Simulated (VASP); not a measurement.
Write the native input for VASP 6.6.1 that does the following.

| Quantity | Value |
| --- | --- |
| Task | electric field gradients |
| Functional | LDA |
| Potentials or basis | VASP PAW LDA potentials, release 64 (Ti_sv, Hg) |
| Cutoff | 400 eV |
| k mesh | 14 × 14 × 10 |
| Occupations | fermi-dirac, width 0.08 eV |
| Spin | no spin polarisation |
| Dipole correction | no |
| Further INCAR settings | ALGO = Normal; EDIFF = 1e-08; NBANDS = 19 |

The structure of TiHg lies in POSCAR:

```
TiHg
1.0
    3.0691800000      0.0000000000      0.0000000000
    0.0000000000      3.0691800000      0.0000000000
    0.0000000000      0.0000000000      4.0410000000
Ti Hg
1 1
Direct
    0.5000000000      0.5000000000      0.5000000000
    0.0000000000      0.0000000000      0.0000000000
```

This cell differs from its parent crystal: equal xx and yy strain of +2 %.

The input as run:

INCAR

```
SYSTEM = TiHg
PREC = Accurate ; ENCUT = 400
EDIFF = 1E-8 ; ISMEAR = -1
SIGMA = 0.08 ; LREAL = .False.
LASPH = .True. ; NELM = 120
ALGO = Normal ; ISIF = 2
LWAVE = .False. ; LCHARG = .False.
GGA = CA ; LEFG = .True.
NBANDS = 19 ; GGA_COMPAT = .False.
```

KPOINTS

```
Automatic mesh
0
Gamma
  14 14 10
  0 0 0
```

Potentials or basis: VASP PAW LDA potentials, release 64 (Ti_sv, Hg).

Launch:

```console
$ cat potpaw_LDA.64/Ti_sv/POTCAR potpaw_LDA.64/Hg/POTCAR > POTCAR
$ mpirun -np 1 vasp_std > vasp.out
```

It gave:

```
Pressure                                : -9.7 GPa
Band gap on the k mesh                  : zero (bands 12 and 13 overlap by 0.99 eV)
Largest electric field gradient by atom : Ti +24.8; Hg -190.9 V/Å²
```

Caveat: the cell differs from its parent crystal (equal xx and yy strain of +2 %); the cell stands under tension; without QUAD_EFG the Cq values of the log hold for a quadrupole moment of 1 mb, not for the nuclei; spin-orbit coupling is left out, which moves the levels of the heavy elements.

Run time: 75 s on 1 thread of Intel Xeon 8481C, on a shared host, peak memory 0.21 GiB.
